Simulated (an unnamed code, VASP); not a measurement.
# One calculation of TiN, two programs

```
Ti N
1.0
     0.00000    2.08766    2.08766
     2.08766    0.00000    2.08766
     2.08766    2.08766    0.00000
Ti N
1 1
Direct
  0.50000 0.50000 0.50000
  0.00000 0.00000 0.00000
```

Alike in both runs: task single point; functional r2SCAN; k mesh 14 × 14 × 14; occupations gaussian, width 0.05 eV; collinear spin.

```csv
,VASP,unnamed code
version,VASP 6.6.1,unnamed code
potentials or method,"VASP PAW PBE potentials, release 64 (Ti_sv, N_h)","scalar-relativistic, plane waves, PAW"
plane-wave cutoff (eV),1460,500
valence electrons in the cell,17,17
```

The unnamed code gave:

* gap on the k mesh at the Fermi level (eV): none
* pressure (GPa): 13.2
* net moment per atom (μB): 0.00

Task: What did VASP give for the same quantities?

Result: gap on the k mesh at the Fermi level (eV): none; pressure (GPa): 14.7; net moment per atom (μB): 0.00.

VASP's potentials were made for PBE, not for r2SCAN. A gap of «none» marks a metal or a gap that the smearing closes. The unnamed code's warnings: seeded moment not kept, stability check not made.

Time and hardware:

|  | VASP | unnamed code |
| --- | --- | --- |
| wall time | not given | 7.9 s |
| run on | 1 core | 2 threads |
| processor | Intel Xeon 6975P-C (Granite Rapids) | Arm Neoverse V1 |
| launch command | `mpirun -np 1 vasp_std > vasp.out` | `dft run input.yaml --threads 2 --pin off --max-ram 2662MiB --backend cpu --events-out ev --progress --plain --runs-dir out` |

Each time is that of a single run on a shared host, so it is rough. A run may also have computed things that aren't shown. The unnamed code was a development build.
